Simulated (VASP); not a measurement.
Here is a VASP 6.6.1 calculation.

File INCAR:

```
  PREC = Accurate
  ENCUT = 600
  EDIFF = 1E-7
  ISMEAR = 0
  SIGMA = 0.15
  LREAL = F
  LASPH = T
  NELM = 120
  ALGO = Normal
  ISIF = 3
  LWAVE = F
  LCHARG = F
  GGA = PE
  IBRION = 2
  NSW = 36
  EDIFFG = -0.08
  GGA_COMPAT = F
  NELMIN = 4
```

File KPOINTS:

```
regular mesh
0
Gamma
  2 2 2
```

Contents of POSCAR:

```
Mg3CdSe4
1.0
    5.6400000000      0.0000000000      0.0000000000
    0.0000000000      5.6400000000      0.0000000000
    0.0000000000      0.0000000000      5.6400000000
Mg Cd Se
3 1 4
Direct
    0.5000000000      0.0000000000      0.5000000000
    0.5000000000      0.5000000000      0.0000000000
    0.0000000000      0.5000000000      0.5000000000
    0.0000000000      0.0000000000      0.0000000000
    0.5000000000      0.0000000000      0.0000000000
    0.5000000000      0.5000000000      0.5000000000
    0.0000000000      0.5000000000      0.0000000000
    0.0000000000      0.0000000000      0.5000000000
```

Potentials or basis: VASP PAW PBE potentials, release 64 (Mg, Cd, Se).

Launch:

```bash
$ cat potpaw_PBE.64/Mg/POTCAR potpaw_PBE.64/Cd/POTCAR potpaw_PBE.64/Se/POTCAR > POTCAR
$ mpirun -np 1 vasp_std > vasp.out
```

(1) Predict the space group after relaxing (to 0.1 Å).

(2) What does it give for the band gap on the k mesh?

(3) Estimate the relaxed cell.

(4) Predict the relaxed volume.

Answers

(1) Pm-3m (No. 221).

(2) zero (bands 21 and 22 overlap by 0.13 eV).

(3) a = 5.588 Å, b = 5.588 Å, c = 5.588 Å, α = 90.00°, β = 90.00°, γ = 90.00°.

(4) 21.82 Å³/atom.

Caveat: the k points lie up to 0.56 Å⁻¹ apart in the final cell; semilocal functionals underestimate gaps, and a narrow one can read as zero.

The PBE cell relaxation behind this (8 atoms in its input) took 68 s (wall time) on one MPI rank of Intel Xeon (Emerald Rapids). The host was shared, so the time is rough.
